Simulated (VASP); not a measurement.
Set up this calculation in VASP 6.6.1, as the native input.

```
Task                   : relaxation of the atoms
Functional             : PBE
Dispersion             : D3(BJ)
Potentials or basis    : VASP PAW PBE potentials, release 64 (Sr_sv, Br, I)
Cutoff                 : 450 eV
k mesh                 : 6 × 6 × 1
Occupations            : gaussian, width 0.02 eV
Spin                   : no spin polarisation
Dipole correction      : yes
Further INCAR settings : ALGO = Normal; EDIFF = 1e-07; NELMDL = -8; IBRION = 2; EDIFFG = -0.01; NSW = 60
```

The structure of SrIBr lies in POSCAR:

```
SrIBr
1.0
    4.7130344018      0.0000000000      0.0000000000
   -2.3565172009      4.0015760008      0.0000000000
    0.0000000000      0.0000000000     32.0000000000
Sr Br I
1 1 1
Direct
    0.0000000000      0.0000000000      0.5038113485
    0.3333333333      0.6666666667      0.5514449008
    0.6666666667      0.3333333333      0.4447437507
```

This cell differs from its parent crystal: strain along x +0.020.

The input as run:

INCAR

```
SYSTEM = SrIBr
ALGO = Normal
DIPOL = 0.5 0.5 0.500
EDIFF = 1E-7
EDIFFG = -0.01
ENCUT = 450
GGA = PE
GGA_COMPAT = .FALSE.
IBRION = 2
IDIPOL = 3
ISIF = 2
ISMEAR = 0
IVDW = 12
LASPH = .TRUE.
LCHARG = .FALSE.
LDIPOL = .TRUE.
LREAL = .FALSE.
LWAVE = .FALSE.
NELM = 120
NELMDL = -8
NELMIN = 4
NSW = 60
PREC = Accurate
SIGMA = 0.02
```

KPOINTS

```
k-points
0
G
  6 6 1
  0 0 0
```

Potentials or basis: VASP PAW PBE potentials, release 64 (Sr_sv, Br, I).

Launch:

```bash
$ cat potpaw_PBE.64/Sr_sv/POTCAR potpaw_PBE.64/Br/POTCAR potpaw_PBE.64/I/POTCAR > POTCAR
$ mpirun -np 1 vasp_std > vasp.out
```

Results of the run:

* Energy gained by relaxing: 0.6 meV/atom
* Ionic steps: 6
* Largest force after relaxing: 0.008 eV/Å
* Band gap on the k mesh: 4.46 eV
* Dispersion energy per atom: -0.165 eV

Caveat: the cell differs from its parent crystal (strain along x +0.020); spin-orbit coupling is left out, which moves the levels of the heavy elements.

Run time: 22 min on 1 thread of Intel Xeon 8259CL, with other jobs on the host, peak memory 0.71 GiB.
